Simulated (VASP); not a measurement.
# Ni (Fm-3m) in VASP: a series of runs

Runs on Ni. Level: revPBE. Tasks: single point.

All numbers are computed with VASP 6.6.1; they aren't measurements. Logs are shortened: lines on timing, memory, paths and dates and some standing lists are left out, and cuts for length are marked.

### Step 1. The cell of the first run

It takes space group Fm-3m (No. 225, cubic). Conventional cell: a = 3.538 Å, b = 3.538 Å, c = 3.538 Å, α = 90.00°, β = 90.00°, γ = 90.00°. Ni (site symmetry m-3m) has 12 Ni at 2.50 Å within 3.3 Å.

### Step 2. Single point, revPBE

Contents of INCAR:

```
SYSTEM = Ni
PREC = Accurate
ENCUT = 520
EDIFF = 1E-7
ISMEAR = -1
SIGMA = 0.1
LREAL = .False.
LASPH = .True.
NELM = 60
ALGO = Normal
ISIF = 2
LWAVE = .False.
LCHARG = .False.
GGA = RE
NBANDS = 11
```

Contents of KPOINTS:

```
regular mesh
0
Gamma
  25 25 25
  0 0 0
```

Contents of POSCAR:

```
Ni
1.0
    0.0000000000      1.7692174731      1.7692174731
    1.7692174731      0.0000000000      1.7692174731
    1.7692174731      1.7692174731      0.0000000000
Ni
1
Direct
    0.0000000000      0.0000000000      0.0000000000
```

Potentials or basis: VASP PAW PBE potentials, release 64 (Ni).

On the command line:

```console
> cat potpaw_PBE.64/Ni/POTCAR > POTCAR
> mpirun -np 1 vasp_std > vasp.out
```

OUTCAR:

```text
SYSTEM = Ni
   PREC = Accurate
   ENCUT = 520
   EDIFF = 1E-7
   ISMEAR = -1
   LREAL = .False.
   LASPH = .True.
   NELM = 60
   ISIF = 2
   GGA = RE

 ion  position               nearest neighbor table
   1  0.000  0.000  0.000-

  LATTYP: Found a face centered cubic cell.
 ALAT       =     3.5384349462

  Lattice vectors:

 A1 = (   0.0000000000,   1.7692174731,   1.7692174731)
 A2 = (   1.7692174731,   0.0000000000,   1.7692174731)
 A3 = (   1.7692174731,   1.7692174731,   0.0000000000)

Analysis of symmetry for initial positions (statically):
=====================================================================
 Subroutine PRICEL returns:
 Original cell was already a primitive cell.

 Routine SETGRP: Setting up the symmetry group for a
 face centered cubic supercell.

 Subroutine GETGRP returns: Found 48 space group operations
 (whereof 48 operations were pure point group operations)
 out of a pool of 48 trial point group operations.

The static configuration has the point symmetry O_h .

Analysis of symmetry for dynamics (positions and initial velocities):
=====================================================================
 Subroutine PRICEL returns:
 Original cell was already a primitive cell.

 Routine SETGRP: Setting up the symmetry group for a
 face centered cubic supercell.

 Subroutine GETGRP returns: Found 48 space group operations
 (whereof 48 operations were pure point group operations)
 out of a pool of 48 trial point group operations.

The dynamic configuration has the point symmetry O_h .

 Subroutine INISYM returns: Found 48 space group operations
 (whereof 48 operations are pure point group operations),
 and found     1 'primitive' translations

----------------------------------------------------------------------------------------

                                     Primitive cell

  volume of cell :      11.0758

  direct lattice vectors                    reciprocal lattice vectors
     0.000000000  1.769217473  1.769217473    -0.282610820  0.282610820  0.282610820
     1.769217473  0.000000000  1.769217473     0.282610820 -0.282610820  0.282610820
     1.769217473  1.769217473  0.000000000     0.282610820  0.282610820 -0.282610820

  length of vectors
     2.502051345  2.502051345  2.502051345     0.489496298  0.489496298  0.489496298

  position of ions in fractional coordinates (direct lattice)
     0.000000000  0.000000000  0.000000000

  ion indices of the primitive-cell ions
[... 79 lines left out ...]
   NFREE  =      0    steps in history (QN), initial steepest desc. (CG)
   ISIF   =      2    stress and relaxation
   ISYM   =      2    0-nonsym 1-usesym 2-fastsym
   POTIM  = 0.5000    time-step for ionic-motion
   TEBEG  =    0.0;   TEEND  =   0.0 temperature during run
   PSTRESS=    0.0 pullay stress
   NELECT =      10.0000    total number of electrons
   NUPDOWN=      -1.0000    fix difference up-down
   EMIN   =  10.00;   EMAX   =-10.00  energy-range for DOS
   EFERMI =   0.00;   METHOD = LEGACY
   ISMEAR =    -1;   SIGMA  =   0.10  broadening in eV -4-tet -1-fermi 0-gaus
   EFERMI_NEDOS =   21; number of points for ismear=-14 and -15
   IALGO  =     38    algorithm
   IMIX   =      4    mixing-type and parameters
     AMIX     =   0.40;   BMIX     =  1.00
     AMIX_MAG =   1.60;   BMIX_MAG =  1.00
  volume/ion in A,a.u.               =      11.08        74.74
  Fermi-wavevector in a.u.,A,eV,Ry     =   1.582281  2.990078 34.063725  2.503613
  Thomas-Fermi vector in A             =   2.682228
   LORBIT       =      0    0 simple, 1 ext, 2 COOP (PROOUT), +10 PAW based schemes
   GGA     = RE    functional components
   LHFCALC =     F    Hartree Fock is set to
   AEXX    =    0.0000 exact exchange contribution
   IVDW    =     0    specifies the selected vdW correction
   LEPSILON=     F    determine dielectric tensor
   LRPA    =     F    only Hartree local field effects (RPA)
 non-spin polarized calculation
  energy-cutoff  :      520.00
  volume of cell :       11.08
 maximum number of plane-waves:       308
   NGX =  9   NGY =  9   NGZ =  9

 number of electron      10.0000010 magnetization

 Free energy of the ion-electron system (eV)
  ---------------------------------------------------
  ext. energy  EPLUGINS =         0.00000000
  ---------------------------------------------------
  free energy    TOTEN  =        -5.05383844 eV

  energy without entropy =       -4.96476050  energy(sigma->0) =       -5.00929947

 E-fermi :   9.0665     XC(G=0): -13.0586

 val. band max:        9.0661966580   @ k =  -0.4000   0.4000   0.0400
 cond. band min:       9.0665845980   @ k =   0.4400   0.3200   0.0000
 fundamental gap:      0.0003879400
 Fermi energy:         9.0665044031

 k-point     1 :       0.0000    0.0000    0.0000
  band No.  band energies     occupation
      1       0.3334      2.00000
      2       7.2471      2.00000
      3       7.2471      2.00000
      4       7.2471      2.00000
      5       8.3071      1.99899
      6       8.3071      1.99899
      7      32.6821      0.00000
      8      36.5328      0.00000
      9      36.5328      0.00000
     10      36.5328      0.00000
     11      39.4681      0.00000
[... 309 lines left out ...]
 k-point    24 :       0.4400    0.0400    0.0000
  band No.  band energies     occupation
      1       4.6449      2.00000
      2       7.1994      2.00000
      3       7.2588      2.00000
      4       8.0293      1.99994
      5       8.9867      1.37894
      6       9.1636      0.54922
      7      16.2293      0.00000
      8      31.0837      0.00000
      9      32.7507      0.00000
     10      33.7208      0.00000
     11      37.0467      0.00000

 [... further k-points ...]

------------------------ aborting loop because EDIFF is reached ----------------------------------------

  FORCE on cell =-STRESS in cart. coord.  units (eV):
  Direction    XX          YY          ZZ          XY          YZ          ZX
  --------------------------------------------------------------------------------------
  -------------------------------------------------------------------------------------
  Total        0.0177465      0.0177465      0.0177465     -0.0000000     -0.0000000     -0.0000000
  in kB        2.5671459      2.5671459      2.5671459     -0.0000000     -0.0000000     -0.0000000
  external PRESSURE =       2.5671459 kB  Pullay stress =       0.0000000 kB

 VOLUME and BASIS-vectors are now :
 -----------------------------------------------------------------------------
  energy-cutoff  :      520.00
  volume of cell :       11.08
      direct lattice vectors                 reciprocal lattice vectors
     0.000000000  1.769217473  1.769217473    -0.282610820  0.282610820  0.282610820
     1.769217473  0.000000000  1.769217473     0.282610820 -0.282610820  0.282610820
     1.769217473  1.769217473  0.000000000     0.282610820  0.282610820 -0.282610820

 POSITION                                       TOTAL-FORCE (eV/Angst)
 -----------------------------------------------------------------------------------
      0.00000      0.00000      0.00000        -0.000000     -0.000000     -0.000000
 -----------------------------------------------------------------------------------
    total drift:                                0.000000     -0.000000      0.000000

  FREE ENERGIE OF THE ION-ELECTRON SYSTEM (eV)
  ---------------------------------------------------
  free  energy   TOTEN  =        -5.0538384377 eV

  energy  without entropy=       -4.9647605002  energy(sigma->0) =       -5.00929947
```

OSZICAR:

```text
N       E                     dE             d eps       ncg     rms          rms(c)
DAV:   1     0.296377430516E+02    0.29638E+02   -0.49623E+03 10269   0.124E+03
DAV:   2    -0.505268891936E+01   -0.34690E+02   -0.32894E+02 10417   0.171E+02
DAV:   3    -0.601582159354E+01   -0.96313E+00   -0.95110E+00 11216   0.334E+01
DAV:   4    -0.602354385231E+01   -0.77223E-02   -0.77201E-02 11187   0.270E+00
DAV:   5    -0.602370141721E+01   -0.15756E-03   -0.15756E-03 11492   0.371E-01    0.931E+00
DAV:   6    -0.540370109917E+01    0.62000E+00   -0.14687E+01 11955   0.529E+01    0.595E+00
DAV:   7    -0.507078142449E+01    0.33292E+00   -0.27176E+00 11911   0.210E+01    0.169E+00
DAV:   8    -0.505537506933E+01    0.15406E-01   -0.25288E-02 13831   0.160E+00    0.469E-01
DAV:   9    -0.505382736320E+01    0.15477E-02   -0.22643E-03 14860   0.343E-01    0.833E-02
DAV:  10    -0.505384184865E+01   -0.14485E-04   -0.15536E-05 10621   0.468E-02    0.338E-02
DAV:  11    -0.505383835341E+01    0.34952E-05   -0.41942E-07 12975   0.815E-03    0.265E-03
DAV:  12    -0.505383843774E+01   -0.84327E-07   -0.12133E-08  6127   0.808E-04
   1 F= -.50538384E+01 E0= -.50092995E+01  d E =-.890779E-01
```

It took 38 s on 1 thread of Intel Xeon Platinum 8375C at 2.90GHz (Ice Lake), shared host; peak memory 0.17 GiB.

Results:

```
Free energy            : -5.0538 eV
Pressure               : 0.3 GPa
Band gap on the k mesh : zero (band 5 reaches 9.20 eV, above the bottom of band 6 at 8.27 eV)
```

Caveat: the PAW data sets were made with another functional, which shifts forces and pressure a little; the run has no spin polarisation. Spin polarisation is off, so any magnetic state and its effect on volume and gap are missing.

### Step 3. Single point, revPBE, collinear spin, ferromagnetic start

This run uses another cell than the first one, of 11.12 Å³/atom, 1.004 times its volume.

Contents of INCAR:

```
PREC = Accurate
ENCUT = 520
EDIFF = 1E-7
ISMEAR = -1
SIGMA = 0.05
LREAL = False
LASPH = True
NELM = 150
ALGO = Normal
ISIF = 2
LWAVE = False
LCHARG = False
ISPIN = 2
MAGMOM = 0.8
LORBIT = 11
LMAXMIX = 4
GGA = RE
NBANDS = 15
```

Contents of KPOINTS:

```
Automatic mesh
0
Gamma
  15 15 15
```

Contents of POSCAR:

```
Ni
1.0
    0.0000000000      1.7718334194      1.7718334194
    1.7718334194      0.0000000000      1.7718334194
    1.7718334194      1.7718334194      0.0000000000
Ni
1
Direct
    0.0000000000      0.0000000000      0.0000000000
```

Potentials or basis: VASP PAW PBE potentials, release 64 (Ni).

On the command line:

```console
> cat potpaw_PBE.64/Ni/POTCAR > POTCAR
> mpirun -np 1 vasp_std > vasp.out
```

Wall time 32 s (1 thread of Intel Xeon Platinum 8375C at 2.90GHz (Ice Lake), shared host); peak memory 0.15 GiB.

The run converged. Its results:

```yaml
Free_energy: -5.0706 eV
Pressure: 0.1 GPa
Net_moment: 0.65 μB per cell
Site_moments: Ni +0.66 μB
Valence_electrons_inside_the_program's_atomic_spheres: Ni 9.27
```

Levels at points of the mesh, in eV from the Fermi level:
Spin up:
| k point | band 2 | band 3 | band 4 | band 5 | band 6 | band 7 | band 8 | band 9 |
| --- | --- | --- | --- | --- | --- | --- | --- | --- |
| (0.00, 0.00, 0.00) | -2.41 | -2.41 | -2.41 | -1.26 | -1.26 | 23.50 | 27.24 | 27.24 |
Spin down:
| k point | band 2 | band 3 | band 4 | band 5 | band 6 | band 7 | band 8 | band 9 |
| --- | --- | --- | --- | --- | --- | --- | --- | --- |
| (0.00, 0.00, 0.00) | -1.61 | -1.61 | -1.61 | -0.65 | -0.65 | 23.31 | 27.20 | 27.20 |

Caveat: the PAW data sets were made with another functional, which shifts forces and pressure a little.

### Step 4. Single point, revPBE (volume scaled by 1.04)

Contents of INCAR:

```
SYSTEM = Ni
ALGO = Normal
EDIFF = 1E-6
ENCUT = 520
GGA = RE
ISIF = 2
ISMEAR = -1
LASPH = .True.
LCHARG = .False.
LREAL = .False.
LWAVE = .False.
NBANDS = 11
NELM = 80
PREC = Accurate
SIGMA = 0.1
```

Contents of KPOINTS:

```
k-points
0
Gamma
  25 25 25
  0 0 0
```

Contents of POSCAR:

```
Ni
1.0
    0.0000000000      1.7924993202      1.7924993202
    1.7924993202      0.0000000000      1.7924993202
    1.7924993202      1.7924993202      0.0000000000
Ni
1
Direct
    0.0000000000      0.0000000000      0.0000000000
```

On the command line:

```console
> cat potpaw_PBE.64/Ni/POTCAR > POTCAR
> mpirun -np 1 vasp_std > vasp.out
```

It took 46 s on 1 thread of Intel Xeon Platinum 8375C at 2.90GHz (Ice Lake), shared host; peak memory 0.17 GiB.

It converged, with:

| Item | Value |
| --- | --- |
| Free energy | -5.0451 eV |
| Pressure | -6.3 GPa |
| Band gap on the k mesh | zero (band 5 reaches 8.65 eV, above the bottom of band 6 at 7.77 eV) |

Levels at points of the mesh, in eV from the Fermi level:
| k point | band 1 | band 2 | band 3 | band 4 | band 5 | band 6 | band 7 | band 8 | band 9 | band 10 |
| --- | --- | --- | --- | --- | --- | --- | --- | --- | --- | --- |
| (0.00, 0.00, 0.00) | -8.46 | -1.72 | -1.72 | -1.72 | -0.72 | -0.72 | 23.28 | 26.83 | 26.83 | 26.83 |

Caveat: the cell differs from its parent crystal (volume scaled by 1.04); the PAW data sets were made with another functional, which shifts forces and pressure a little; the run has no spin polarisation. Spin polarisation is off, so any magnetic state and its effect on volume and gap are missing.

### Step 5. Single point, revPBE (volume scaled by 1.08)

Contents of INCAR:

```
SYSTEM = Ni
PREC = Accurate ; ENCUT = 520
EDIFF = 1E-7 ; ISMEAR = -1
SIGMA = 0.1 ; LREAL = .False.
LASPH = .True. ; NELM = 60
ALGO = Normal ; ISIF = 2
LWAVE = .False. ; LCHARG = .True.
GGA = RE ; LELF = .True.
LVHAR = .True. ; NBANDS = 11
```

Contents of KPOINTS:

```
Automatic mesh
0
Gamma
  25 25 25
  0 0 0
```

Contents of POSCAR:

```
Ni
1.0
    0.0000000000      1.8151915940      1.8151915940
    1.8151915940      0.0000000000      1.8151915940
    1.8151915940      1.8151915940      0.0000000000
Ni
1
Direct
    0.0000000000      0.0000000000      0.0000000000
```

On the command line:

```console
> cat potpaw_PBE.64/Ni/POTCAR > POTCAR
> mpirun -np 1 vasp_std > vasp.out
```

Wall time 39 s (1 thread of Intel Xeon Platinum 8375C at 2.90GHz (Ice Lake), shared host); peak memory 0.17 GiB.

Results (log left out):

| Property | Result |
| --- | --- |
| Free energy | -5.0202 eV |
| Pressure | -11.5 GPa |
| Band gap on the k mesh | zero (band 5 reaches 8.15 eV, above the bottom of band 6 at 7.32 eV) |

Levels at points of the mesh, in eV from the Fermi level:
```csv
k point,band 3,band 4,band 5,band 6,band 7,band 8
"(0.00, 0.00, 0.00)",-1.63,-1.63,-0.69,-0.69,22.95,26.23
```

Caveat: the cell differs from its parent crystal (volume scaled by 1.08); the PAW data sets were made with another functional, which shifts forces and pressure a little; the run has no spin polarisation. Spin polarisation is off, so any magnetic state and its effect on volume and gap are missing.

(Continued in part 2 of 2.)
